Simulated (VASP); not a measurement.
# BaAlGeH (P1) in VASP: single point with LDA

Aim: the single point of BaAlGeH with LDA.

Everything below comes from runs of VASP 6.6.1. Logs are shortened: lines on timing, memory, paths and dates and some standing lists are left out, and cuts for length are marked.

**1. The cell of the first run**

The typed cell holds 4 atoms: a = 4.345 Å, b = 4.345 Å, c = 5.216 Å, α = 90.00°, β = 90.00°, γ = 120.00°.

**2. Single point, LDA**

Input file INCAR:

```
ALGO = Normal
EDIFF = 1E-6
ENCUT = 410
GGA_COMPAT = F
ISIF = 2
ISMEAR = -1
LASPH = T
LCHARG = F
LREAL = F
LWAVE = F
NBANDS = 22
NELM = 120
PREC = Accurate
SIGMA = 0.08
```

Input file KPOINTS:

```
k-points
0
Gamma
  5 5 4
```

Input file POSCAR:

```
BaAlGeH
1.0
    4.3448400000      0.0000000000      0.0000000000
   -2.1724200000      3.7627418154      0.0000000000
    0.0000000000      0.0000000000      5.2160600000
Ba Al Ge H
1 1 1 1
Direct
    0.0033032554      0.0050253249     -0.0019865569
    0.6648560695      0.3335115885      0.5543193522
    0.3311908262      0.6535311538      0.4550279330
    0.6653475556      0.3518673523      0.8952105612
```

Potentials or basis: VASP PAW LDA potentials, release 64 (Ba_sv, Al, Ge_d, H).

Started as:

```bash
cat potpaw_LDA.64/Ba_sv/POTCAR potpaw_LDA.64/Al/POTCAR potpaw_LDA.64/Ge_d/POTCAR potpaw_LDA.64/H/POTCAR > POTCAR
mpirun -np 1 vasp_std > vasp.out
```

OUTCAR:

```text
EDIFF = 1E-6
   ENCUT = 410
   ISIF = 2
   ISMEAR = -1
   LASPH = T
   LREAL = F
   NELM = 120
   PREC = Accurate

 ion  position               nearest neighbor table
   1  0.003  0.005  0.998-   4 2.52   4 2.55   4 2.63   2 3.40   3 3.41   2 3.41   2 3.43   3 3.48
                             3 3.50   3 3.74   3 3.80   3 3.82   2 3.82   2 3.84   2 3.85
   2  0.665  0.334  0.554-   4 1.78   3 2.51   3 2.56   3 2.61   1 3.40   1 3.41   1 3.43   1 3.82
                             1 3.84   1 3.85
   3  0.331  0.654  0.455-   2 2.51   2 2.56   2 2.61   1 3.41   1 3.48   1 3.50   1 3.74   1 3.80
                             1 3.82
   4  0.665  0.352  0.895-   2 1.78   1 2.52   1 2.55   1 2.63

  LATTYP: Found a hexagonal cell.
 ALAT       =     4.3448400000
 C/A-ratio  =     1.2005183160

  Lattice vectors:

 A1 = (   4.3448400000,   0.0000000000,   0.0000000000)
 A2 = (  -2.1724200000,   3.7627418154,   0.0000000000)
 A3 = (   0.0000000000,   0.0000000000,   5.2160600000)

Analysis of symmetry for initial positions (statically):
=====================================================================
 Subroutine PRICEL returns:
 Original cell was already a primitive cell.

 Routine SETGRP: Setting up the symmetry group for a
 hexagonal supercell.

 Subroutine GETGRP returns: Found  1 space group operations
 (whereof  1 operations were pure point group operations)
 out of a pool of 24 trial point group operations.

The static configuration has the point symmetry C_1 .

Analysis of symmetry for dynamics (positions and initial velocities):
=====================================================================
 Subroutine PRICEL returns:
 Original cell was already a primitive cell.

 Routine SETGRP: Setting up the symmetry group for a
 hexagonal supercell.

 Subroutine GETGRP returns: Found  1 space group operations
 (whereof  1 operations were pure point group operations)
 out of a pool of 24 trial point group operations.

The dynamic configuration has the point symmetry C_1 .

 Subroutine INISYM returns: Found  1 space group operations
 (whereof  1 operations are pure point group operations),
 and found     1 'primitive' translations

----------------------------------------------------------------------------------------

                                     Primitive cell

  volume of cell :      85.2748

  direct lattice vectors                    reciprocal lattice vectors
     4.344840000  0.000000000  0.000000000     0.230158073  0.132881825  0.000000000
    -2.172420000  3.762741815  0.000000000     0.000000000  0.265763650  0.000000000
     0.000000000  0.000000000  5.216060000     0.000000000  0.000000000  0.191715586

  length of vectors
     4.344840000  4.344840000  5.216060000     0.265763650  0.265763650  0.191715586

  position of ions in fractional coordinates (direct lattice)
     0.003303255  0.005025325  0.998013443
     0.664856069  0.333511589  0.554319352
     0.331190826  0.653531154  0.455027933
     0.665347556  0.351867352  0.895210561

  ion indices of the primitive-cell ions
   primitive index   ion index
                 1           1
                 2           2
                 3           3
                 4           4

----------------------------------------------------------------------------------------

 KPOINTS: k-points

Automatic generation of k-mesh.
 Grid dimensions read from file:
 generate k-points for:    5    5    4

 Generating k-lattice:

  Cartesian coordinates                     Fractional coordinates (reciprocal lattice)
     0.046031615  0.026576365  0.000000000     0.200000000  0.000000000  0.000000000
     0.000000000  0.053152730  0.000000000     0.000000000  0.200000000  0.000000000
     0.000000000  0.000000000  0.047928897     0.000000000  0.000000000  0.250000000

  Length of vectors
     0.053152730  0.053152730  0.047928897

  Shift w.r.t. Gamma in fractional coordinates (k-lattice)
     0.000000000  0.000000000  0.000000000

 Subroutine IBZKPT returns following result:
 ===========================================

 Found     51 irreducible k-points:

 Following reciprocal coordinates:
            Coordinates               Weight
  0.000000  0.000000  0.000000      1.000000
  0.200000  0.000000  0.000000      2.000000
  0.000000  0.200000  0.000000      2.000000
 -0.200000  0.200000  0.000000      2.000000
  0.400000  0.000000  0.000000      2.000000
  0.000000  0.400000  0.000000      2.000000
[... 16 lines left out ...]
 -0.400000  0.400000  0.250000      2.000000
 -0.400000 -0.000000  0.250000      2.000000
 [... further k-points ...]
   k-points           NKPTS =     51   k-points in BZ     NKDIM =     51   number of bands    NBANDS=     22
   number of dos      NEDOS =    301   number of ions     NIONS =      4
   total plane-waves  NPLWV =  32400
   dimension x,y,z NGX =    30 NGY =   30 NGZ =   36
   dimension x,y,z NGXF=    60 NGYF=   60 NGZF=   72
   ions per type =               1   1   1   1
   NGX,Y,Z   is equivalent  to a cutoff of  11.48, 11.48, 11.47 a.u.
   NGXF,Y,Z  is equivalent  to a cutoff of  22.96, 22.96, 22.95 a.u.
 SYSTEM =  unknown system
   PREC   = accura    normal or accurate (medium, high low for compatibility)
   ISTART =      0    job   : 0-new  1-cont  2-samecut
   ICHARG =      2    charge: 1-file 2-atom 10-const
   ISPIN  =      1    spin polarized calculation?
   LNONCOLLINEAR =      F non collinear calculations
   LSORBIT =      F    spin-orbit coupling
   LASPH  =      T    aspherical Exc in radial PAW
   ENCUT  =  410.0 eV  30.13 Ry    5.49 a.u.   7.17  7.17  8.61*2*pi/ulx,y,z
   NELM   =    120;   NELMIN=  2; NELMDL= -5     # of ELM steps
   EDIFF  = 0.1E-05   stopping-criterion for ELM
   LREAL  =      F    real-space projection
[... 7 lines left out ...]
   TEBEG  =    0.0;   TEEND  =   0.0 temperature during run
   PSTRESS=    0.0 pullay stress
   NELECT =      28.0000    total number of electrons
   NUPDOWN=      -1.0000    fix difference up-down
   EMIN   =  10.00;   EMAX   =-10.00  energy-range for DOS
   EFERMI =   0.00;   METHOD = LEGACY
   ISMEAR =    -1;   SIGMA  =   0.08  broadening in eV -4-tet -1-fermi 0-gaus
   EFERMI_NEDOS =   21; number of points for ismear=-14 and -15
   IALGO  =     38    algorithm
   IMIX   =      4    mixing-type and parameters
     AMIX     =   0.40;   BMIX     =  1.00
     AMIX_MAG =   1.60;   BMIX_MAG =  1.00
  volume/ion in A,a.u.               =      21.32       143.87
  Fermi-wavevector in a.u.,A,eV,Ry     =   1.129416  2.134287 17.355324  1.275580
  Thomas-Fermi vector in A             =   2.266109
   LORBIT       =      0    0 simple, 1 ext, 2 COOP (PROOUT), +10 PAW based schemes
   GGA     = CA    functional components
   LHFCALC =     F    Hartree Fock is set to
   AEXX    =    0.0000 exact exchange contribution
   IVDW    =     0    specifies the selected vdW correction
   LEPSILON=     F    determine dielectric tensor
   LRPA    =     F    only Hartree local field effects (RPA)
 non-spin polarized calculation
  energy-cutoff  :      410.00
  volume of cell :       85.27
 maximum number of plane-waves:      1626
 NGX is ok and might be reduce to    30
   NGX = 15   NGY = 15   NGZ = 17

 number of electron      27.9999997 magnetization

 Free energy of the ion-electron system (eV)
  ---------------------------------------------------
  ext. energy  EPLUGINS =         0.00000000
  ---------------------------------------------------
  free energy    TOTEN  =       -17.33630825 eV

  energy without entropy =      -17.33574362  energy(sigma->0) =      -17.33602594

 E-fermi :   3.8564     XC(G=0):  -9.6660

 val. band max:        3.5394252662   @ k =   0.0000   0.0000   0.5000
 cond. band min:       4.2875569703   @ k =   0.0000  -0.4000   0.2500
 fundamental gap:      0.7481317041
 Fermi energy:         3.8564102934

 k-point     1 :       0.0000    0.0000    0.0000
  band No.  band energies     occupation
      1     -23.8294      2.00000
      2     -20.0218      2.00000
      3     -20.0211      2.00000
      4     -19.9872      2.00000
      5     -19.9860      2.00000
      6     -19.9830      2.00000
[... 14 lines left out ...]
     21       7.8403      0.00000
     22       8.0472      0.00000

 k-point     2 :       0.2000    0.0000    0.0000
  band No.  band energies     occupation
      1     -23.8124      2.00000
      2     -20.0213      2.00000
      3     -20.0208      2.00000
      4     -19.9871      2.00000
      5     -19.9863      2.00000
      6     -19.9824      2.00000
[... 14 lines left out ...]
     21       8.9488      0.00000
     22       9.2093      0.00000

 k-point     3 :       0.0000    0.2000    0.0000
  band No.  band energies     occupation
      1     -23.8123      2.00000
      2     -20.0219      2.00000
      3     -20.0202      2.00000
      4     -19.9873      2.00000
      5     -19.9861      2.00000
      6     -19.9825      2.00000
[... 14 lines left out ...]
     21       8.8855      0.00000
     22       9.2101      0.00000

 k-point     4 :      -0.2000    0.2000    0.0000
  band No.  band energies     occupation
      1     -23.8126      2.00000
      2     -20.0217      2.00000
      3     -20.0204      2.00000
      4     -19.9874      2.00000
      5     -19.9860      2.00000
      6     -19.9824      2.00000
[... 14 lines left out ...]
     21       9.0094      0.00000
     22       9.1872      0.00000

 k-point     5 :       0.4000    0.0000    0.0000
  band No.  band energies     occupation
      1     -23.7846      2.00000
      2     -20.0215      2.00000
      3     -20.0193      2.00000
      4     -19.9873      2.00000
      5     -19.9869      2.00000
      6     -19.9816      2.00000
[... 417 lines left out ...]
 k-point    22 :       0.0000    0.4000    0.2500
  band No.  band energies     occupation
      1     -23.7832      2.00000
      2     -20.0222      2.00000
      3     -20.0186      2.00000
      4     -19.9874      2.00000
      5     -19.9863      2.00000
      6     -19.9815      2.00000
[... 14 lines left out ...]
     21      10.1822      0.00000
     22      10.6300      0.00000

 k-point    23 :      -0.4000    0.4000    0.2500
  band No.  band energies     occupation
      1     -23.7840      2.00000
      2     -20.0218      2.00000
      3     -20.0189      2.00000
      4     -19.9877      2.00000
      5     -19.9861      2.00000
      6     -19.9815      2.00000
[... 14 lines left out ...]
     21      10.7936      0.00000
     22      11.3229      0.00000

 k-point    24 :      -0.4000   -0.0000    0.2500
  band No.  band energies     occupation
      1     -23.7834      2.00000
      2     -20.0215      2.00000
      3     -20.0193      2.00000
      4     -19.9873      2.00000
      5     -19.9866      2.00000
      6     -19.9814      2.00000
[... 14 lines left out ...]
     21      10.3394      0.00000
     22      10.6171      0.00000

 [... further k-points ...]

------------------------ aborting loop because EDIFF is reached ----------------------------------------

  FORCE on cell =-STRESS in cart. coord.  units (eV):
  Direction    XX          YY          ZZ          XY          YZ          ZX
  --------------------------------------------------------------------------------------
  -------------------------------------------------------------------------------------
  Total       -1.0700852     -1.3292269     -1.7122429     -0.0138586     -0.1818384      0.1096249
  in kB      -20.1051890    -24.9740462    -32.1703043     -0.2603805     -3.4164531      2.0596767
  external PRESSURE =     -25.7498465 kB  Pullay stress =       0.0000000 kB

 VOLUME and BASIS-vectors are now :
 -----------------------------------------------------------------------------
  energy-cutoff  :      410.00
  volume of cell :       85.27
      direct lattice vectors                 reciprocal lattice vectors
     4.344840000  0.000000000  0.000000000     0.230158073  0.132881825  0.000000000
    -2.172420000  3.762741815  0.000000000     0.000000000  0.265763650  0.000000000
     0.000000000  0.000000000  5.216060000     0.000000000  0.000000000  0.191715586

 POSITION                                       TOTAL-FORCE (eV/Angst)
 -----------------------------------------------------------------------------------
      0.00343      0.01891      5.20570        -0.083862      0.014621      0.245475
      2.16417      1.25492      2.89136         0.182639     -0.231669     -0.118132
      0.01923      2.45907      2.37345        -0.236980      0.409766      0.135757
      2.12642      1.32399      4.66947         0.138203     -0.192718     -0.263100
 -----------------------------------------------------------------------------------
    total drift:                               -0.001375      0.001087     -0.001512

  FREE ENERGIE OF THE ION-ELECTRON SYSTEM (eV)
  ---------------------------------------------------
  free  energy   TOTEN  =       -17.3363082467 eV

  energy  without entropy=      -17.3357436244  energy(sigma->0) =      -17.33602594
```

Wall time 43 s (1 thread of Intel Xeon (Emerald Rapids), shared host); peak memory 0.21 GiB.

Results:

```
Free energy            : -17.3363 eV
Pressure               : -2.6 GPa
Largest force          : 0.492 eV/Å
Band gap on the k mesh : 0.75 eV (least direct gap 1.09 eV)
```

Forces in eV/Å, atoms in the order of the input:
```
Ba  -0.084  0.015  0.245
Al   0.183 -0.232 -0.118
Ge  -0.237  0.410  0.136
H    0.138 -0.193 -0.263
```

Stress tensor (GPa, compression positive):
```
-2.01 -0.03  0.21
-0.03 -2.50 -0.34
 0.21 -0.34 -3.22
```

Levels at points of the mesh, in eV from the valence-band top:
```tsv
k point	band 10	band 11	band 12	band 13	band 14	band 15	band 16	band 17	band 18	band 19
(0.00, 0.00, 0.00)	-9.35	-4.44	-0.93	-0.63	-0.41	1.02	3.00	3.27	4.13	4.17
(0.00, 0.00, 0.50)	-8.51	-5.41	-0.21	-0.11	0.00	1.09	1.68	1.77	2.51	2.52
```

Caveat: spin-orbit coupling is left out, which moves the levels of the heavy elements.
